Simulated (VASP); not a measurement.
# TaN (Fm-3m) in VASP: single point with PBE

Aim: the single point of TaN with PBE.

Everything below comes from runs of VASP 6.6.1. Logs are shortened: lines on timing, memory, paths and dates and some standing lists are left out, and cuts for length are marked.

### Step 1. The cell of the first run

The structure is cubic, space group Fm-3m (No. 225). The conventional cell has a = 4.416 Å, b = 4.416 Å, c = 4.416 Å, α = 90.00°, β = 90.00°, γ = 90.00°. Within 2.9 Å of Ta (site symmetry m-3m) lie 6 N at 2.21 Å. N (site symmetry m-3m) has 6 Ta at 2.21 Å within 2.9 Å.

### Step 2. Single point, PBE

INCAR reads:

```
SYSTEM = TaN
  ALGO = Normal
  EDIFF = 1E-6
  ENCUT = 600
  GGA = PE
  GGA_COMPAT = .FALSE.
  ISIF = 2
  ISMEAR = 0
  LASPH = .TRUE.
  LCHARG = .TRUE.
  LELF = .TRUE.
  LREAL = .FALSE.
  LVHAR = .TRUE.
  LWAVE = .FALSE.
  NBANDS = 15
  NELM = 120
  PREC = Accurate
  SIGMA = 0.1
```

KPOINTS reads:

```
k-points
0
G
  16 16 16
  0 0 0
```

POSCAR reads:

```
TaN
1.0
    0.0000000000      2.2081601002      2.2081601002
    2.2081601002      0.0000000000      2.2081601002
    2.2081601002      2.2081601002      0.0000000000
Ta N
1 1
Direct
    0.0000000000      0.0000000000      0.0000000000
    0.5000000000      0.5000000000      0.5000000000
```

Potentials or basis: VASP PAW PBE potentials, release 64 (Ta_pv, N).

Run with:

```console
cat potpaw_PBE.64/Ta_pv/POTCAR potpaw_PBE.64/N/POTCAR > POTCAR
mpirun -np 1 vasp_std > vasp.out
```

OUTCAR:

```text
SYSTEM = TaN
   EDIFF = 1E-6
   ENCUT = 600
   GGA = PE
   ISIF = 2
   ISMEAR = 0
   LASPH = .TRUE.
   LREAL = .FALSE.
   NELM = 120
   PREC = Accurate

 ion  position               nearest neighbor table
   1  0.000  0.000  0.000-   2 2.21   2 2.21   2 2.21   2 2.21   2 2.21   2 2.21
   2  0.500  0.500  0.500-   1 2.21   1 2.21   1 2.21   1 2.21   1 2.21   1 2.21

  LATTYP: Found a face centered cubic cell.
 ALAT       =     4.4163202004

  Lattice vectors:

 A1 = (   0.0000000000,   2.2081601002,   2.2081601002)
 A2 = (   2.2081601002,   0.0000000000,   2.2081601002)
 A3 = (   2.2081601002,   2.2081601002,   0.0000000000)

Analysis of symmetry for initial positions (statically):
=====================================================================
 Subroutine PRICEL returns:
 Original cell was already a primitive cell.

 Routine SETGRP: Setting up the symmetry group for a
 face centered cubic supercell.

 Subroutine GETGRP returns: Found 48 space group operations
 (whereof 48 operations were pure point group operations)
 out of a pool of 48 trial point group operations.

The static configuration has the point symmetry O_h .

Analysis of symmetry for dynamics (positions and initial velocities):
=====================================================================
 Subroutine PRICEL returns:
 Original cell was already a primitive cell.

 Routine SETGRP: Setting up the symmetry group for a
 face centered cubic supercell.

 Subroutine GETGRP returns: Found 48 space group operations
 (whereof 48 operations were pure point group operations)
 out of a pool of 48 trial point group operations.

The dynamic configuration has the point symmetry O_h .

 Subroutine INISYM returns: Found 48 space group operations
 (whereof 48 operations are pure point group operations),
 and found     1 'primitive' translations

----------------------------------------------------------------------------------------

                                     Primitive cell

  volume of cell :      21.5338

  direct lattice vectors                    reciprocal lattice vectors
     0.000000000  2.208160100  2.208160100    -0.226432857  0.226432857  0.226432857
     2.208160100  0.000000000  2.208160100     0.226432857 -0.226432857  0.226432857
     2.208160100  2.208160100  0.000000000     0.226432857  0.226432857 -0.226432857

  length of vectors
     3.122809962  3.122809962  3.122809962     0.392193213  0.392193213  0.392193213

  position of ions in fractional coordinates (direct lattice)
     0.000000000  0.000000000  0.000000000
     0.500000000  0.500000000  0.500000000

  ion indices of the primitive-cell ions
   primitive index   ion index
                 1           1
                 2           2

----------------------------------------------------------------------------------------

 KPOINTS: k-points

Automatic generation of k-mesh.
 Grid dimensions read from file:
 generate k-points for:   16   16   16

 Generating k-lattice:

  Cartesian coordinates                     Fractional coordinates (reciprocal lattice)
    -0.014152054  0.014152054  0.014152054     0.062500000  0.000000000  0.000000000
     0.014152054 -0.014152054  0.014152054     0.000000000  0.062500000  0.000000000
     0.014152054  0.014152054 -0.014152054     0.000000000  0.000000000  0.062500000

  Length of vectors
     0.024512076  0.024512076  0.024512076

  Shift w.r.t. Gamma in fractional coordinates (k-lattice)
     0.000000000  0.000000000  0.000000000

 Subroutine IBZKPT returns following result:
 ===========================================

 Found    145 irreducible k-points:

 Following reciprocal coordinates:
            Coordinates               Weight
  0.000000  0.000000  0.000000      1.000000
  0.062500  0.000000  0.000000      8.000000
  0.125000  0.000000  0.000000      8.000000
  0.187500  0.000000  0.000000      8.000000
  0.250000  0.000000  0.000000      8.000000
  0.312500  0.000000  0.000000      8.000000
[... 16 lines left out ...]
 -0.125000  0.062500  0.000000     24.000000
 -0.062500  0.062500  0.000000     12.000000
 [... further k-points ...]
   k-points           NKPTS =    145   k-points in BZ     NKDIM =    145   number of bands    NBANDS=     15
   number of dos      NEDOS =    301   number of ions     NIONS =      2
   total plane-waves  NPLWV =  21952
   dimension x,y,z NGX =    28 NGY =   28 NGZ =   28
   dimension x,y,z NGXF=    56 NGYF=   56 NGZF=   56
   ions per type =               1   1
   NGX,Y,Z   is equivalent  to a cutoff of  14.91, 14.91, 14.91 a.u.
   NGXF,Y,Z  is equivalent  to a cutoff of  29.81, 29.81, 29.81 a.u.
 SYSTEM =  TaN
   PREC   = accura    normal or accurate (medium, high low for compatibility)
   ISTART =      0    job   : 0-new  1-cont  2-samecut
   ICHARG =      2    charge: 1-file 2-atom 10-const
   ISPIN  =      1    spin polarized calculation?
   LNONCOLLINEAR =      F non collinear calculations
   LSORBIT =      F    spin-orbit coupling
   LASPH  =      T    aspherical Exc in radial PAW
   ENCUT  =  600.0 eV  44.10 Ry    6.64 a.u.   6.24  6.24  6.24*2*pi/ulx,y,z
   NELM   =    120;   NELMIN=  2; NELMDL= -5     # of ELM steps
   EDIFF  = 0.1E-05   stopping-criterion for ELM
   LREAL  =      F    real-space projection
   EDIFFG = 0.1E-04   stopping-criterion for IOM
   NSW    =      0    number of steps for IOM
   IBRION =     -1    ionic relax: 0-MD 1-quasi-New 2-CG
   NFREE  =      0    steps in history (QN), initial steepest desc. (CG)
   ISIF   =      2    stress and relaxation
   ISYM   =      2    0-nonsym 1-usesym 2-fastsym
   POTIM  = 0.5000    time-step for ionic-motion
   TEBEG  =    0.0;   TEEND  =   0.0 temperature during run
   PSTRESS=    0.0 pullay stress
   NELECT =      16.0000    total number of electrons
   NUPDOWN=      -1.0000    fix difference up-down
   EMIN   =  10.00;   EMAX   =-10.00  energy-range for DOS
   EFERMI =   0.00;   METHOD = LEGACY
   ISMEAR =     0;   SIGMA  =   0.10  broadening in eV -4-tet -1-fermi 0-gaus
   EFERMI_NEDOS =   21; number of points for ismear=-14 and -15
   IALGO  =     38    algorithm
   IMIX   =      4    mixing-type and parameters
     AMIX     =   0.40;   BMIX     =  1.00
     AMIX_MAG =   1.60;   BMIX_MAG =  1.00
  volume/ion in A,a.u.               =      10.77        72.66
  Fermi-wavevector in a.u.,A,eV,Ry     =   1.482772  2.802032 29.913928  2.198612
  Thomas-Fermi vector in A             =   2.596516
   LORBIT       =      0    0 simple, 1 ext, 2 COOP (PROOUT), +10 PAW based schemes
   GGA     = PE    functional components
   LHFCALC =     F    Hartree Fock is set to
   AEXX    =    0.0000 exact exchange contribution
   IVDW    =     0    specifies the selected vdW correction
   LEPSILON=     F    determine dielectric tensor
   LRPA    =     F    only Hartree local field effects (RPA)
 non-spin polarized calculation
 Gauss-broadening in eV      SIGMA  =   0.10
  energy-cutoff  :      600.00
  volume of cell :       21.53
 maximum number of plane-waves:       736
 NGX is ok and might be reduce to    28

 number of electron      15.9999999 magnetization

 Free energy of the ion-electron system (eV)
  ---------------------------------------------------
  ext. energy  EPLUGINS =         0.00000000
  ---------------------------------------------------
  free energy    TOTEN  =       -21.82856732 eV

  energy without entropy =      -21.82278560  energy(sigma->0) =      -21.82567646

 E-fermi :   9.3961     XC(G=0): -13.3678

 val. band max:        9.3871114702   @ k =  -0.2500   0.3750   0.1250
 cond. band min:       9.4011306184   @ k =  -0.3125   0.3125   0.1250
 fundamental gap:      0.0140191482
 Fermi energy:         9.3960625952

 k-point     1 :       0.0000    0.0000    0.0000
  band No.  band energies     occupation
      1     -26.3974      2.00000
      2     -26.3974      2.00000
      3     -26.3974      2.00000
      4      -9.3567      2.00000
      5       5.6127      2.00000
      6       5.6127      2.00000
      7       5.6127      2.00000
      8       7.3326      2.00000
      9       7.3326      2.00000
     10       7.3326      2.00000
     11       9.4650      0.32978
     12       9.4650      0.32977
     13      10.8143      0.00000
     14      18.8041      0.00000
     15      21.7401      0.00000

 k-point     2 :       0.0625    0.0000    0.0000
  band No.  band energies     occupation
      1     -26.4307      2.00000
      2     -26.4005      2.00000
      3     -26.4005      2.00000
      4      -9.2641      2.00000
      5       5.1061      2.00000
      6       5.2792      2.00000
      7       5.2792      2.00000
      8       7.4874      2.00000
      9       7.4874      2.00000
     10       7.5525      2.00000
     11       9.8495      0.00000
     12       9.8495      0.00000
     13      11.1086      0.00000
     14      19.0939      0.00000
     15      21.7400      0.00000

 k-point     3 :       0.1250    0.0000    0.0000
  band No.  band energies     occupation
      1     -26.5244      2.00000
      2     -26.4092      2.00000
      3     -26.4092      2.00000
      4      -8.9963      2.00000
      5       4.0767      2.00000
      6       4.5862      2.00000
      7       4.5862      2.00000
      8       7.8491      2.00000
      9       7.8491      2.00000
     10       7.8785      2.00000
     11      10.7862      0.00000
     12      10.7862      0.00000
     13      11.8557      0.00000
     14      19.8949      0.00000
     15      21.7397      0.00000
[... 343 lines left out ...]
 k-point    23 :      -0.1250    0.0625    0.0000
  band No.  band energies     occupation
      1     -26.5789      2.00000
      2     -26.4388      2.00000
      3     -26.4052      2.00000
      4      -8.8040      2.00000
      5       3.4323      2.00000
      6       4.0438      2.00000
      7       4.5079      2.00000
      8       7.7957      2.00000
      9       8.0033      2.00000
     10       8.5899      2.00000
     11      10.4463      0.00000
     12      11.8645      0.00000
     13      12.5367      0.00000
     14      20.4571      0.00000
     15      21.7394      0.00000

 k-point    24 :      -0.0625    0.0625    0.0000
  band No.  band energies     occupation
      1     -26.4768      2.00000
      2     -26.4185      2.00000
      3     -26.3996      2.00000
      4      -9.1149      2.00000
      5       4.4153      2.00000
      6       4.7423      2.00000
      7       5.0790      2.00000
      8       7.5045      2.00000
      9       7.7148      2.00000
     10       8.0208      2.00000
     11       9.8652      0.00000
     12      10.7203      0.00000
     13      11.6357      0.00000
     14      19.5541      0.00000
     15      21.7398      0.00000

 [... further k-points ...]

------------------------ aborting loop because EDIFF is reached ----------------------------------------

  FORCE on cell =-STRESS in cart. coord.  units (eV):
  Direction    XX          YY          ZZ          XY          YZ          ZX
  --------------------------------------------------------------------------------------
  -------------------------------------------------------------------------------------
  Total        0.1189832      0.1189832      0.1189832     -0.0000000     -0.0000000     -0.0000000
  in kB        8.8526723      8.8526723      8.8526723     -0.0000000     -0.0000000     -0.0000000
  external PRESSURE =       8.8526723 kB  Pullay stress =       0.0000000 kB

 VOLUME and BASIS-vectors are now :
 -----------------------------------------------------------------------------
  energy-cutoff  :      600.00
  volume of cell :       21.53
      direct lattice vectors                 reciprocal lattice vectors
     0.000000000  2.208160100  2.208160100    -0.226432857  0.226432857  0.226432857
     2.208160100  0.000000000  2.208160100     0.226432857 -0.226432857  0.226432857
     2.208160100  2.208160100  0.000000000     0.226432857  0.226432857 -0.226432857

 POSITION                                       TOTAL-FORCE (eV/Angst)
 -----------------------------------------------------------------------------------
      0.00000      0.00000      0.00000        -0.000000      0.000000      0.000000
      2.20816      2.20816      2.20816         0.000000     -0.000000     -0.000000
 -----------------------------------------------------------------------------------
    total drift:                                0.000000      0.000000      0.000000

  FREE ENERGIE OF THE ION-ELECTRON SYSTEM (eV)
  ---------------------------------------------------
  free  energy   TOTEN  =       -21.8285673206 eV

  energy  without entropy=      -21.8227856011  energy(sigma->0) =      -21.82567646
```

Run time: 56 s. Hardware: 1 thread of Intel Xeon (Emerald Rapids), shared host; peak memory 0.21 GiB.

What came out:

- Free energy: -21.8286 eV
- Pressure: 0.9 GPa
- Band gap on the k mesh: zero (bands 8 and 9 overlap by 3.93 eV)

Caveat: spin-orbit coupling is left out, which moves the levels of the heavy elements.
